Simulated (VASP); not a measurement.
# ZnH20Cl2O10 in VASP: further runs

Runs on ZnH20Cl2O10. Level: PBE+D3(BJ). Tasks: single point.

All numbers are computed with VASP 6.6.1; they aren't measurements. Logs are shortened: lines on timing, memory, paths and dates and some standing lists are left out, and cuts for length are marked.

### 1 The cell of the first run

The cell holds a disordered packing, 33 atoms: a = 7.153 Å, b = 7.153 Å, c = 7.153 Å, α = 90.00°, β = 90.00°, γ = 90.00°.

### 2 Single point, PBE+D3(BJ)

Contents of INCAR:

```
SYSTEM = ZnH20Cl2O10
  PREC = Accurate
  ENCUT = 520
  EDIFF = 1E-6
  ISMEAR = -1
  SIGMA = 0.02
  LREAL = Auto
  LASPH = .True.
  NELM = 120
  ALGO = Normal
  ISIF = 2
  LWAVE = .False.
  LCHARG = .False.
  GGA = PE
  IVDW = 12
  NBANDS = 75
  GGA_COMPAT = .False.
```

Contents of KPOINTS:

```
Automatic mesh
0
Gamma
  1 1 1
  0 0 0
```

Contents of POSCAR:

```
ZnH20Cl2O10
1.0
    7.1530900000      0.0000000000      0.0000000000
    0.0000000000      7.1530900000      0.0000000000
    0.0000000000      0.0000000000      7.1530900000
O H Zn Cl
10 20 1 2
Direct
    0.8924674511      0.1781188270      0.5884449937
    0.5605689290      0.2073649290      0.4810089066
    0.1750851730      0.8262443224      0.4914938859
    0.8364077622      0.3418942024      0.2147603343
    0.3341632777      0.9373851021      0.1578059272
    0.4452481375      0.5670416561      0.6547659823
    0.4277312322      0.2829965791      0.0075352051
    0.8870292419      1.0485818017     -0.0590514030
    0.8125159896      0.7351927628      0.7209891110
    0.2403436836      0.4484635311      0.3194144069
    0.7478166778      0.2038559560      0.5524046251
    0.9046719669      0.1333130158      0.7209192111
    0.4704959675      0.1116160988      0.4399357480
    0.5782535939      0.2974658504      0.3749148969
    0.2193877052      0.7484317966      0.5920937665
    0.2512480620      0.8244409060      0.3813177242
    0.8970249221      0.4411520056      0.1452239522
    0.9359591449      0.2980669892      0.2880992690
    0.2217503205      0.8791025976      0.0858929498
    0.4304153869      0.8425309901      0.1281404260
    0.3615500434      0.5556200188      0.7642571252
    0.4020500231      0.4736274813      0.5625261251
    0.5203625286      0.3177647702     -0.0862704090
    0.4628489226      0.1556530115      0.0531937946
    0.8663528629      1.1313991576      0.0442326323
    0.8418739314      0.9328555911     -0.0018733163
    0.6905127714      0.6576178966      0.7004525317
    0.9059161845      0.6439175238      0.7632645472
    0.1655508319      0.5584020332      0.3087057481
    0.2919297814      0.4501271478      0.1943635548
    0.9007016548     -0.0907719601      0.4983860122
    1.1318325367      0.6277706558      0.9487508196
    0.7208493113      0.7846958447      0.2882810086
```

Potentials or basis: VASP PAW PBE potentials, release 64 (O, H, Zn, Cl).

Started as:

```console
> cat potpaw_PBE.64/O/POTCAR potpaw_PBE.64/H/POTCAR potpaw_PBE.64/Zn/POTCAR potpaw_PBE.64/Cl/POTCAR > POTCAR
> mpirun -np 1 vasp_gam > vasp.out
```

OUTCAR:

```text
SYSTEM = ZnH20Cl2O10
   PREC = Accurate
   ENCUT = 520
   EDIFF = 1E-6
   ISMEAR = -1
   LREAL = Auto
   LASPH = .True.
   NELM = 120
   ISIF = 2
   GGA = PE
   IVDW = 12
 IVDW          = 12

 ion  position               nearest neighbor table
   1  0.892  0.178  0.588-  12 1.00  11 1.08  31 2.03
   2  0.561  0.207  0.481-  13 0.99  14 1.00
   3  0.175  0.826  0.491-  16 0.96  15 0.96  31 2.05
   4  0.836  0.342  0.215-  18 0.94  17 0.97
   5  0.334  0.937  0.158-  20 0.99  19 1.04
   6  0.445  0.567  0.655-  22 0.99  21 0.99
   7  0.428  0.283  0.008-  23 0.98  24 1.00
   8  0.887  0.049  0.941-  25 0.96  26 0.98
   9  0.813  0.735  0.721-  28 0.98  27 1.04  31 2.12
  10  0.240  0.448  0.319-  29 0.95  30 0.97
  11  0.748  0.204  0.552-   1 1.08
  12  0.905  0.133  0.721-   1 1.00
  13  0.470  0.112  0.440-   2 0.99
  14  0.578  0.297  0.375-   2 1.00
  15  0.219  0.748  0.592-   3 0.96
  16  0.251  0.824  0.381-   3 0.96
[... 12 lines left out ...]
  29  0.166  0.558  0.309-  10 0.95
  30  0.292  0.450  0.194-  10 0.97
  31  0.901  0.909  0.498-   1 2.03   3 2.05   9 2.12  33 2.17
  32  0.132  0.628  0.949-
  33  0.721  0.785  0.288-  31 2.17

  LATTYP: Found a simple cubic cell.
 ALAT       =     7.1530900000

  Lattice vectors:

 A1 = (   7.1530900000,   0.0000000000,   0.0000000000)
 A2 = (   0.0000000000,   7.1530900000,   0.0000000000)
 A3 = (   0.0000000000,   0.0000000000,   7.1530900000)

Analysis of symmetry for initial positions (statically):
=====================================================================
 Subroutine PRICEL returns:
 Original cell was already a primitive cell.

 Routine SETGRP: Setting up the symmetry group for a
 simple cubic supercell.

 Subroutine GETGRP returns: Found  1 space group operations
 (whereof  1 operations were pure point group operations)
 out of a pool of 48 trial point group operations.

The static configuration has the point symmetry C_1 .

Analysis of symmetry for dynamics (positions and initial velocities):
=====================================================================
 Subroutine PRICEL returns:
 Original cell was already a primitive cell.

 Routine SETGRP: Setting up the symmetry group for a
 simple cubic supercell.

 Subroutine GETGRP returns: Found  1 space group operations
 (whereof  1 operations were pure point group operations)
 out of a pool of 48 trial point group operations.

The dynamic configuration has the point symmetry C_1 .

 Subroutine INISYM returns: Found  1 space group operations
 (whereof  1 operations are pure point group operations),
 and found     1 'primitive' translations

----------------------------------------------------------------------------------------

                                     Primitive cell

  volume of cell :     366.0000

  direct lattice vectors                    reciprocal lattice vectors
     7.153090000  0.000000000  0.000000000     0.139799723  0.000000000  0.000000000
     0.000000000  7.153090000  0.000000000     0.000000000  0.139799723  0.000000000
     0.000000000  0.000000000  7.153090000     0.000000000  0.000000000  0.139799723

  length of vectors
     7.153090000  7.153090000  7.153090000     0.139799723  0.139799723  0.139799723

  position of ions in fractional coordinates (direct lattice)
     0.892467451  0.178118827  0.588444994
     0.560568929  0.207364929  0.481008907
     0.175085173  0.826244322  0.491493886
     0.836407762  0.341894202  0.214760334
     0.334163278  0.937385102  0.157805927
     0.445248138  0.567041656  0.654765982
[... 25 lines left out ...]
     0.131832537  0.627770656  0.948750820
     0.720849311  0.784695845  0.288281009

  ion indices of the primitive-cell ions
   primitive index   ion index
                 1           1
                 2           2
                 3           3
                 4           4
                 5           5
                 6           6
[... 25 lines left out ...]
                32          32
                33          33

----------------------------------------------------------------------------------------

 KPOINTS: Automatic mesh

Automatic generation of k-mesh.
 Grid dimensions read from file:
 generate k-points for:    1    1    1

 Generating k-lattice:

  Cartesian coordinates                     Fractional coordinates (reciprocal lattice)
     0.139799723  0.000000000  0.000000000     1.000000000  0.000000000  0.000000000
     0.000000000  0.139799723  0.000000000     0.000000000  1.000000000  0.000000000
     0.000000000  0.000000000  0.139799723     0.000000000  0.000000000  1.000000000

  Length of vectors
     0.139799723  0.139799723  0.139799723

  Shift w.r.t. Gamma in fractional coordinates (k-lattice)
     0.000000000  0.000000000  0.000000000

 Subroutine IBZKPT returns following result:
 ===========================================

 Found      1 irreducible k-points:

 Following reciprocal coordinates:
            Coordinates               Weight
  0.000000  0.000000  0.000000      1.000000
   k-points           NKPTS =      1   k-points in BZ     NKDIM =      1   number of bands    NBANDS=     75
   number of dos      NEDOS =    301   number of ions     NIONS =     33
   total plane-waves  NPLWV = 157464
   dimension x,y,z NGX =    54 NGY =   54 NGZ =   54
   dimension x,y,z NGXF=   108 NGYF=  108 NGZF=  108
   ions per type =              10  20   1   2
   NGX,Y,Z   is equivalent  to a cutoff of  12.55, 12.55, 12.55 a.u.
   NGXF,Y,Z  is equivalent  to a cutoff of  25.10, 25.10, 25.10 a.u.
 SYSTEM =  ZnH20Cl2O10
   PREC   = accura    normal or accurate (medium, high low for compatibility)
   ISTART =      0    job   : 0-new  1-cont  2-samecut
   ICHARG =      2    charge: 1-file 2-atom 10-const
   ISPIN  =      1    spin polarized calculation?
   LNONCOLLINEAR =      F non collinear calculations
   LSORBIT =      F    spin-orbit coupling
   LASPH  =      T    aspherical Exc in radial PAW
   ENCUT  =  520.0 eV  38.22 Ry    6.18 a.u.  13.30 13.30 13.30*2*pi/ulx,y,z
   NELM   =    120;   NELMIN=  2; NELMDL= -5     # of ELM steps
   EDIFF  = 0.1E-05   stopping-criterion for ELM
   LREAL  =      T    real-space projection
   EDIFFG = 0.1E-04   stopping-criterion for IOM
   NSW    =      0    number of steps for IOM
   IBRION =     -1    ionic relax: 0-MD 1-quasi-New 2-CG
   NFREE  =      0    steps in history (QN), initial steepest desc. (CG)
   ISIF   =      2    stress and relaxation
   ISYM   =      2    0-nonsym 1-usesym 2-fastsym
   POTIM  = 0.5000    time-step for ionic-motion
   TEBEG  =    0.0;   TEEND  =   0.0 temperature during run
   PSTRESS=    0.0 pullay stress
   NELECT =     106.0000    total number of electrons
   NUPDOWN=      -1.0000    fix difference up-down
   EMIN   =  10.00;   EMAX   =-10.00  energy-range for DOS
   EFERMI =   0.00;   METHOD = LEGACY
   ISMEAR =    -1;   SIGMA  =   0.02  broadening in eV -4-tet -1-fermi 0-gaus
   EFERMI_NEDOS =   21; number of points for ismear=-14 and -15
   IALGO  =     38    algorithm
   IMIX   =      4    mixing-type and parameters
     AMIX     =   0.40;   BMIX     =  1.00
     AMIX_MAG =   1.60;   BMIX_MAG =  1.00
  volume/ion in A,a.u.               =      11.09        74.85
  Fermi-wavevector in a.u.,A,eV,Ry     =   1.083136  2.046831 15.962140  1.173184
  Thomas-Fermi vector in A             =   2.219195
   LORBIT       =      0    0 simple, 1 ext, 2 COOP (PROOUT), +10 PAW based schemes
   GGA     = PE    functional components
   LHFCALC =     F    Hartree Fock is set to
   AEXX    =    0.0000 exact exchange contribution
   IVDW    =    12    specifies the selected vdW correction
   LEPSILON=     F    determine dielectric tensor
   LRPA    =     F    only Hartree local field effects (RPA)
 non-spin polarized calculation
  energy-cutoff  :      520.00
  volume of cell :      366.00
 maximum number of plane-waves:      4898
 NGX is ok and might be reduce to    54

 number of electron     105.9999998 magnetization

 Free energy of the ion-electron system (eV)
  ---------------------------------------------------
  ext. energy  EPLUGINS =         0.00000000
  ---------------------------------------------------
  free energy    TOTEN  =      -152.98505641 eV

  energy without entropy =     -152.98505641  energy(sigma->0) =     -152.98505641

 E-fermi :  -2.0473     XC(G=0):  -7.2194

 val. band max:       -2.5589598555   @ k =   0.0000   0.0000   0.0000
 cond. band min:       1.3353438517   @ k =   0.0000   0.0000   0.0000
 fundamental gap:      3.8943037072
 Fermi energy:        -2.0472766701

 k-point     1 :       0.0000    0.0000    0.0000
  band No.  band energies     occupation
      1     -22.8051      2.00000
      2     -22.4520      2.00000
      3     -21.9174      2.00000
      4     -21.7209      2.00000
      5     -21.5989      2.00000
      6     -21.4732      2.00000
[... 57 lines left out ...]
     64       6.1549      0.00000
     65       6.2515      0.00000
 [bands above 65 left out]

------------------------ aborting loop because EDIFF is reached ----------------------------------------

 Edisp (eV)   -1.58572

 E8    (eV) :    -0.3914

  FORCE on cell =-STRESS in cart. coord.  units (eV):
  Direction    XX          YY          ZZ          XY          YZ          ZX
  --------------------------------------------------------------------------------------
  -------------------------------------------------------------------------------------
  Total      -1.86924     0.07234     2.62563    -4.75958     1.02472     0.66322
  in kB      -8.18265     0.31666    11.49380   -20.83524     4.48576     2.90328
  external pressure =        1.21 kB  Pullay stress =        0.00 kB

 VOLUME and BASIS-vectors are now :
 -----------------------------------------------------------------------------
  energy-cutoff  :      520.00
  volume of cell :      366.00
      direct lattice vectors                 reciprocal lattice vectors
     7.153090000  0.000000000  0.000000000     0.139799723  0.000000000  0.000000000
     0.000000000  7.153090000  0.000000000     0.000000000  0.139799723  0.000000000
     0.000000000  0.000000000  7.153090000     0.000000000  0.000000000  0.139799723

 POSITION                                       TOTAL-FORCE (eV/Angst)
 -----------------------------------------------------------------------------------
      6.38390      1.27410      4.20920        -0.613911     -0.810985     -0.552048
      4.00980      1.48330      3.44070        -0.525960      0.871461     -0.924792
      1.25240      5.91020      3.51570        -1.851726      0.884460      0.830902
      5.98290      2.44560      1.53620        -1.416599      0.061694     -1.082363
      2.39030      6.70520      1.12880        -0.980076     -1.419905     -0.625525
      3.18490      4.05610      4.68360         0.101887      0.024632      0.128761
[... 25 lines left out ...]
      0.94301      4.49050      6.78650        -0.086739      0.002049     -0.133111
      5.15630      5.61300      2.06210        -0.075381      0.071087     -0.479599
 -----------------------------------------------------------------------------------
    total drift:                               -0.008483      0.012300     -0.005655

  FREE ENERGIE OF THE ION-ELECTRON SYSTEM (eV)
  ---------------------------------------------------
  free  energy   TOTEN  =      -154.5707754274 eV

  energy  without entropy=     -154.5707754274  energy(sigma->0) =     -154.57077543
```

Run time: 78 s. Hardware: 1 thread of Intel Xeon (Emerald Rapids), shared host; peak memory 0.38 GiB.

Results:

```yaml
Free_energy: -154.5708 eV
Pressure: 0.1 GPa
Largest_force: 2.417 eV/Å
Band_gap_on_the_k_mesh: 3.89 eV
Dispersion_energy_per_atom: -0.048 eV
```

Forces in eV/Å, atoms in the order of the input:
```
O   -0.614 -0.811 -0.552
O   -0.526  0.871 -0.925
O   -1.852  0.884  0.831
O   -1.417  0.062 -1.082
O   -0.980 -1.420 -0.626
O    0.102  0.025  0.129
O    0.537 -0.553  0.202
O   -0.003 -0.723 -0.137
O   -2.067 -1.030 -0.712
O    0.338 -0.547  0.613
H    1.217 -0.655  0.722
H   -0.412  0.565  0.332
H    0.454  0.299  0.001
H   -0.197 -0.809  0.447
H    0.762 -0.576  0.400
H    1.008  0.253 -1.099
H    0.010  0.514 -0.429
H    1.622 -0.618  1.447
H    1.253  0.745  0.487
H   -0.141  0.446  0.289
H   -0.071 -0.057  0.005
H    0.086  0.261  0.175
H   -0.074 -0.118  0.147
H   -0.549  0.796 -0.418
H   -0.028  1.526  0.667
H    0.101 -0.432 -0.579
H    1.242  1.133 -0.111
H    0.484  0.110  0.450
H   -0.835  0.784  0.359
H    0.566 -0.748 -0.808
Zn   0.146 -0.253  0.390
Cl  -0.087  0.002 -0.133
Cl  -0.075  0.071 -0.480
```

Stress tensor (GPa, compression positive):
```
-0.82 -2.08  0.29
-2.08  0.03  0.45
 0.29  0.45  1.15
```

Caveat: the k points lie up to 0.88 Å⁻¹ apart.

(Continued in part 2 of 2.)
